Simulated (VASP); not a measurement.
A run of VASP 6.6.1 is set up as follows.

INCAR

```
SYSTEM = HfW8C8Cl4
PREC = Accurate
ENCUT = 520
EDIFF = 1E-6
ISMEAR = 0
SIGMA = 0.15
LREAL = Auto
LASPH = .True.
NELM = 100
ALGO = Normal
ISIF = 2
LWAVE = .False.
LCHARG = .False.
GGA = PS
NBANDS = 107
```

KPOINTS

```
Automatic mesh
0
Gamma
  4 4 1
  0 0 0
```

POSCAR

```
HfW8C8Cl4
1.0
    5.7250800000      0.0000000000      0.0000000000
   -2.8625400000      4.9580650000      0.0000000000
    0.0000000000      0.0000000000     17.2106650000
W C Hf Cl
8 8 1 4
Direct
    0.0000000000      0.0000000000      0.0581035073
    0.0000904656      0.0000363045      0.2242605966
    0.0000000504      0.5000001008      0.0581035073
    0.0000904152      0.5000362036      0.2242605966
    0.5000000000      0.0000000000      0.0581035073
    0.5000667284      0.0000300520      0.2243224187
    0.5000000504      0.5000001008      0.0581035073
    0.5000667788      0.5000301529      0.2243224187
    0.3333745952      0.1666922479      0.1347780577
    0.3332936461      0.1666480774      0.2896205928
    0.3333745447      0.6666921470      0.1347780577
    0.3332936965      0.6666481783      0.2896205928
    0.8333406507      0.1666613891      0.1347677153
    0.8336391111      0.1668509792      0.2896452287
    0.8333406003      0.6666612882      0.1347677153
    0.8336391615      0.6668510800      0.2896452287
    0.0369894593      1.0028868117      0.5813375602
    0.4735212122      1.0868857105      0.5828609760
    0.1213675560      1.4396106142      0.5806901128
   -0.1786165236      0.7820202034      0.4695116081
   -0.1776108544      0.7897554792      0.6945265625
```

Potentials or basis: VASP PAW PBE potentials, release 64 (W_sv, C, Hf_pv, Cl).

Command:

```sh
$ cat potpaw_PBE.64/W_sv/POTCAR potpaw_PBE.64/C/POTCAR potpaw_PBE.64/Hf_pv/POTCAR potpaw_PBE.64/Cl/POTCAR > POTCAR
$ mpirun -np 1 vasp_std > vasp.out
```

**Question.** Predict the largest force.

**Answer.** 0.108 eV/Å.

**Question.** What does it give for the band gap on the k mesh?

**Answer.** Zero (bands 91 and 92 overlap by 0.70 eV).

Forces on the atoms (eV/Å):
```
W    0.001  0.000 -0.069
W   -0.005  0.016 -0.067
W    0.001  0.001 -0.069
W    0.002 -0.004 -0.028
W    0.001  0.001 -0.066
W    0.009  0.008 -0.039
W    0.001  0.001 -0.062
W    0.000  0.001 -0.051
C    0.002  0.000  0.013
C   -0.011  0.003  0.103
C    0.001 -0.001  0.011
C    0.008 -0.007  0.107
C   -0.001  0.001  0.012
C    0.007 -0.012  0.088
C   -0.001  0.001  0.012
C   -0.008 -0.001  0.108
Hf   0.020  0.009  0.000
Cl  -0.095  0.001 -0.005
Cl   0.048 -0.095 -0.007
Cl   0.001  0.043  0.084
Cl   0.020  0.036 -0.074
```

Caveat: there is no dipole correction, which matters where the two faces differ; the PAW data sets were made with another functional, which shifts forces and pressure a little; spin-orbit coupling is left out, which moves the levels of the heavy elements.

The PBEsol single point behind this (21 atoms in its input) needed 24 min (wall time) on one MPI rank of Intel Xeon Platinum 8375C (Ice Lake). The host was shared, so the time is rough.
